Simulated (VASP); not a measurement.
# GaAs (F-43m) in VASP: single point with PBE

Aim: the single point of GaAs with PBE.

Program: VASP 6.6.1. These are calculated values, not measurements. Logs are shortened: lines on timing, memory, paths and dates and some standing lists are left out, and cuts for length are marked.

**1. The cell of the first run**

Symmetry: F-43m, No. 216, cubic system. Conventional cell: a = 5.746 Å, b = 5.746 Å, c = 5.746 Å, α = 90.00°, β = 90.00°, γ = 90.00°. Ga (site symmetry -43m) has 4 As at 2.49 Å within 3.3 Å. Within 3.3 Å of As (site symmetry -43m) lie 4 Ga at 2.49 Å.

**2. Single point, PBE**

INCAR reads:

```
PREC     = Accurate       # precision mode
ENCUT    = 500            # plane-wave cutoff, eV
EDIFF    = 1E-6           # SCF threshold, eV
ISMEAR   = 0              # smearing method
SIGMA    = 0.02           # smearing width, eV
LREAL    = False          # projectors in reciprocal space
LASPH    = True           # aspherical terms in the spheres
NELM     = 120            # most SCF steps
ALGO     = Normal         # electronic algorithm
ISIF     = 2              # what is computed and relaxed
LWAVE    = False          # write WAVECAR
LCHARG   = False          # write CHGCAR
GGA      = PE             # functional
NBANDS   = 16             # bands
GGA_COMPAT= False
```

KPOINTS reads:

```
regular mesh
0
Gamma
  12 12 12
```

POSCAR reads:

```
GaAs
1.0
    0.0000000000      2.8729562184      2.8729562184
    2.8729562184      0.0000000000      2.8729562184
    2.8729562184      2.8729562184      0.0000000000
Ga As
1 1
Direct
    0.0000000000      0.0000000000      0.0000000000
    0.2500000000      0.2500000000      0.2500000000
```

Potentials or basis: VASP PAW PBE potentials, release 64 (Ga_d, As).

Started as:

```sh
$ cat potpaw_PBE.64/Ga_d/POTCAR potpaw_PBE.64/As/POTCAR > POTCAR
$ mpirun -np 1 vasp_std > vasp.out
```

OUTCAR:

```text
PREC = Accurate
   ENCUT = 500
   EDIFF = 1E-6
   ISMEAR = 0
   LREAL = False
   LASPH = True
   NELM = 120
   ISIF = 2
   GGA = PE

 ion  position               nearest neighbor table
   1  0.000  0.000  0.000-   2 2.49   2 2.49   2 2.49   2 2.49
   2  0.250  0.250  0.250-   1 2.49   1 2.49   1 2.49   1 2.49

  LATTYP: Found a face centered cubic cell.
 ALAT       =     5.7459124368

  Lattice vectors:

 A1 = (   0.0000000000,   2.8729562184,   2.8729562184)
 A2 = (   2.8729562184,   0.0000000000,   2.8729562184)
 A3 = (   2.8729562184,   2.8729562184,   0.0000000000)

Analysis of symmetry for initial positions (statically):
=====================================================================
 Subroutine PRICEL returns:
 Original cell was already a primitive cell.

 Routine SETGRP: Setting up the symmetry group for a
 face centered cubic supercell.

 Subroutine GETGRP returns: Found 24 space group operations
 (whereof 24 operations were pure point group operations)
 out of a pool of 48 trial point group operations.

The static configuration has the point symmetry T_d .

Analysis of symmetry for dynamics (positions and initial velocities):
=====================================================================
 Subroutine PRICEL returns:
 Original cell was already a primitive cell.

 Routine SETGRP: Setting up the symmetry group for a
 face centered cubic supercell.

 Subroutine GETGRP returns: Found 24 space group operations
 (whereof 24 operations were pure point group operations)
 out of a pool of 48 trial point group operations.

The dynamic configuration has the point symmetry T_d .

 Subroutine INISYM returns: Found 24 space group operations
 (whereof 24 operations are pure point group operations),
 and found     1 'primitive' translations

----------------------------------------------------------------------------------------

                                     Primitive cell

  volume of cell :      47.4261

  direct lattice vectors                    reciprocal lattice vectors
     0.000000000  2.872956218  2.872956218    -0.174036763  0.174036763  0.174036763
     2.872956218  0.000000000  2.872956218     0.174036763 -0.174036763  0.174036763
     2.872956218  2.872956218  0.000000000     0.174036763  0.174036763 -0.174036763

  length of vectors
     4.062973648  4.062973648  4.062973648     0.301440516  0.301440516  0.301440516

  position of ions in fractional coordinates (direct lattice)
     0.000000000  0.000000000  0.000000000
     0.250000000  0.250000000  0.250000000

  ion indices of the primitive-cell ions
   primitive index   ion index
                 1           1
                 2           2

----------------------------------------------------------------------------------------

 KPOINTS: regular mesh

Automatic generation of k-mesh.
 Grid dimensions read from file:
 generate k-points for:   12   12   12

 Generating k-lattice:

  Cartesian coordinates                     Fractional coordinates (reciprocal lattice)
    -0.014503064  0.014503064  0.014503064     0.083333333  0.000000000  0.000000000
     0.014503064 -0.014503064  0.014503064     0.000000000  0.083333333  0.000000000
     0.014503064  0.014503064 -0.014503064     0.000000000  0.000000000  0.083333333

  Length of vectors
     0.025120043  0.025120043  0.025120043

  Shift w.r.t. Gamma in fractional coordinates (k-lattice)
     0.000000000  0.000000000  0.000000000

 Subroutine IBZKPT returns following result:
 ===========================================

 Found     72 irreducible k-points:

 Following reciprocal coordinates:
            Coordinates               Weight
  0.000000  0.000000  0.000000      1.000000
  0.083333  0.000000  0.000000      8.000000
  0.166667  0.000000  0.000000      8.000000
  0.250000  0.000000  0.000000      8.000000
  0.333333  0.000000  0.000000      8.000000
  0.416667  0.000000  0.000000      8.000000
[... 16 lines left out ...]
  0.500000  0.166667  0.000000     24.000000
 -0.416667  0.166667  0.000000     24.000000
 [... further k-points ...]
   k-points           NKPTS =     72   k-points in BZ     NKDIM =     72   number of bands    NBANDS=     16
   number of dos      NEDOS =    301   number of ions     NIONS =      2
   total plane-waves  NPLWV =  27000
   dimension x,y,z NGX =    30 NGY =   30 NGZ =   30
   dimension x,y,z NGXF=    60 NGYF=   60 NGZF=   60
   ions per type =               1   1
   NGX,Y,Z   is equivalent  to a cutoff of  12.28, 12.28, 12.28 a.u.
   NGXF,Y,Z  is equivalent  to a cutoff of  24.55, 24.55, 24.55 a.u.
 SYSTEM =  unknown system
   PREC   = accura    normal or accurate (medium, high low for compatibility)
   ISTART =      0    job   : 0-new  1-cont  2-samecut
   ICHARG =      2    charge: 1-file 2-atom 10-const
   ISPIN  =      1    spin polarized calculation?
   LNONCOLLINEAR =      F non collinear calculations
   LSORBIT =      F    spin-orbit coupling
   LASPH  =      T    aspherical Exc in radial PAW
   ENCUT  =  500.0 eV  36.75 Ry    6.06 a.u.   7.41  7.41  7.41*2*pi/ulx,y,z
   NELM   =    120;   NELMIN=  2; NELMDL= -5     # of ELM steps
   EDIFF  = 0.1E-05   stopping-criterion for ELM
   LREAL  =      F    real-space projection
   EDIFFG = 0.1E-04   stopping-criterion for IOM
   NSW    =      0    number of steps for IOM
   IBRION =     -1    ionic relax: 0-MD 1-quasi-New 2-CG
   NFREE  =      0    steps in history (QN), initial steepest desc. (CG)
   ISIF   =      2    stress and relaxation
   ISYM   =      2    0-nonsym 1-usesym 2-fastsym
   POTIM  = 0.5000    time-step for ionic-motion
   TEBEG  =    0.0;   TEEND  =   0.0 temperature during run
   PSTRESS=    0.0 pullay stress
   NELECT =      18.0000    total number of electrons
   NUPDOWN=      -1.0000    fix difference up-down
   EMIN   =  10.00;   EMAX   =-10.00  energy-range for DOS
   EFERMI =   0.00;   METHOD = LEGACY
   ISMEAR =     0;   SIGMA  =   0.02  broadening in eV -4-tet -1-fermi 0-gaus
   EFERMI_NEDOS =   21; number of points for ismear=-14 and -15
   IALGO  =     38    algorithm
   IMIX   =      4    mixing-type and parameters
     AMIX     =   0.40;   BMIX     =  1.00
     AMIX_MAG =   1.60;   BMIX_MAG =  1.00
  volume/ion in A,a.u.               =      23.71       160.02
  Fermi-wavevector in a.u.,A,eV,Ry     =   1.185296  2.239884 19.115173  1.404926
  Thomas-Fermi vector in A             =   2.321492
   LORBIT       =      0    0 simple, 1 ext, 2 COOP (PROOUT), +10 PAW based schemes
   GGA     = PE    functional components
   LHFCALC =     F    Hartree Fock is set to
   AEXX    =    0.0000 exact exchange contribution
   IVDW    =     0    specifies the selected vdW correction
   LEPSILON=     F    determine dielectric tensor
   LRPA    =     F    only Hartree local field effects (RPA)
 non-spin polarized calculation
 Gauss-broadening in eV      SIGMA  =   0.02
  energy-cutoff  :      500.00
  volume of cell :       47.43
 maximum number of plane-waves:      1243
 NGX is ok and might be reduce to    30

 number of electron      17.9999987 magnetization

 Free energy of the ion-electron system (eV)
  ---------------------------------------------------
  ext. energy  EPLUGINS =         0.00000000
  ---------------------------------------------------
  free energy    TOTEN  =        -8.27618057 eV

  energy without entropy =       -8.27618057  energy(sigma->0) =       -8.27618057

 E-fermi :   3.5695     XC(G=0):  -9.3718

 val. band max:        3.4865026399   @ k =   0.0000   0.0000   0.0000
 cond. band min:       3.6478282931   @ k =   0.0000   0.0000   0.0000
 fundamental gap:      0.1613256532
 Fermi energy:         3.5694859599

 k-point     1 :       0.0000    0.0000    0.0000
  band No.  band energies     occupation
      1     -11.2387      2.00000
      2     -11.2387      2.00000
      3     -11.2387      2.00000
      4     -11.1707      2.00000
      5     -11.1707      2.00000
      6      -8.9012      2.00000
[... 8 lines left out ...]
     15      13.4898      0.00000
     16      13.4898      0.00000

 k-point     2 :       0.0833    0.0000    0.0000
  band No.  band energies     occupation
      1     -11.2436      2.00000
      2     -11.2373      2.00000
      3     -11.2373      2.00000
      4     -11.1708      2.00000
      5     -11.1708      2.00000
      6      -8.8251      2.00000
[... 8 lines left out ...]
     15      12.9890      0.00000
     16      12.9890      0.00000

 k-point     3 :       0.1667    0.0000    0.0000
  band No.  band energies     occupation
      1     -11.2565      2.00000
      2     -11.2337      2.00000
      3     -11.2337      2.00000
      4     -11.1708      2.00000
      5     -11.1708      2.00000
      6      -8.6035      2.00000
[... 8 lines left out ...]
     15      12.4670      0.00000
     16      12.4670      0.00000

 k-point     4 :       0.2500    0.0000    0.0000
  band No.  band energies     occupation
      1     -11.2731      2.00000
      2     -11.2292      2.00000
      3     -11.2292      2.00000
      4     -11.1704      2.00000
      5     -11.1704      2.00000
      6      -8.2586      2.00000
[... 8 lines left out ...]
     15      12.4416      0.00000
     16      12.4416      0.00000
[... 324 lines left out ...]
 k-point    22 :       0.4167    0.1667    0.0000
  band No.  band energies     occupation
      1     -11.3021      2.00000
      2     -11.2195      2.00000
      3     -11.2164      2.00000
      4     -11.1761      2.00000
      5     -11.1655      2.00000
      6      -7.4767      2.00000
[... 8 lines left out ...]
     15      14.1851      0.00000
     16      15.0621      0.00000

 k-point    23 :       0.5000    0.1667    0.0000
  band No.  band energies     occupation
      1     -11.3077      2.00000
      2     -11.2187      2.00000
      3     -11.2154      2.00000
      4     -11.1737      2.00000
      5     -11.1662      2.00000
      6      -7.1588      2.00000
[... 8 lines left out ...]
     15      14.7582      0.00000
     16      15.1459      0.00000

 k-point    24 :      -0.4167    0.1667    0.0000
  band No.  band energies     occupation
      1     -11.3077      2.00000
      2     -11.2189      2.00000
      3     -11.2162      2.00000
      4     -11.1712      2.00000
      5     -11.1683      2.00000
      6      -7.1083      2.00000
[... 8 lines left out ...]
     15      13.7013      0.00000
     16      14.4071      0.00000

 [... further k-points ...]

------------------------ aborting loop because EDIFF is reached ----------------------------------------

  FORCE on cell =-STRESS in cart. coord.  units (eV):
  Direction    XX          YY          ZZ          XY          YZ          ZX
  --------------------------------------------------------------------------------------
  -------------------------------------------------------------------------------------
  Total        0.0385076      0.0385076      0.0385076      0.0000000      0.0000000      0.0000000
  in kB        1.3008899      1.3008899      1.3008899      0.0000000      0.0000000      0.0000000
  external PRESSURE =       1.3008899 kB  Pullay stress =       0.0000000 kB

 VOLUME and BASIS-vectors are now :
 -----------------------------------------------------------------------------
  energy-cutoff  :      500.00
  volume of cell :       47.43
      direct lattice vectors                 reciprocal lattice vectors
     0.000000000  2.872956218  2.872956218    -0.174036763  0.174036763  0.174036763
     2.872956218  0.000000000  2.872956218     0.174036763 -0.174036763  0.174036763
     2.872956218  2.872956218  0.000000000     0.174036763  0.174036763 -0.174036763

 POSITION                                       TOTAL-FORCE (eV/Angst)
 -----------------------------------------------------------------------------------
      0.00000      0.00000      0.00000         0.000000      0.000000      0.000000
      1.43648      1.43648      1.43648        -0.000000     -0.000000     -0.000000
 -----------------------------------------------------------------------------------
    total drift:                                0.000000      0.000000      0.000000

  FREE ENERGIE OF THE ION-ELECTRON SYSTEM (eV)
  ---------------------------------------------------
  free  energy   TOTEN  =        -8.2761805679 eV

  energy  without entropy=       -8.2761805679  energy(sigma->0) =       -8.27618057
```

It took 51 s on 1 thread of Intel Xeon 8481C, shared host; peak memory 0.2 GiB.

Results:

| Property | Result |
| --- | --- |
| Free energy | -8.2762 eV |
| Pressure | 0.1 GPa |
| Band gap on the k mesh | 0.16 eV |

Caveat: semilocal functionals underestimate gaps, and a narrow one can read as zero.
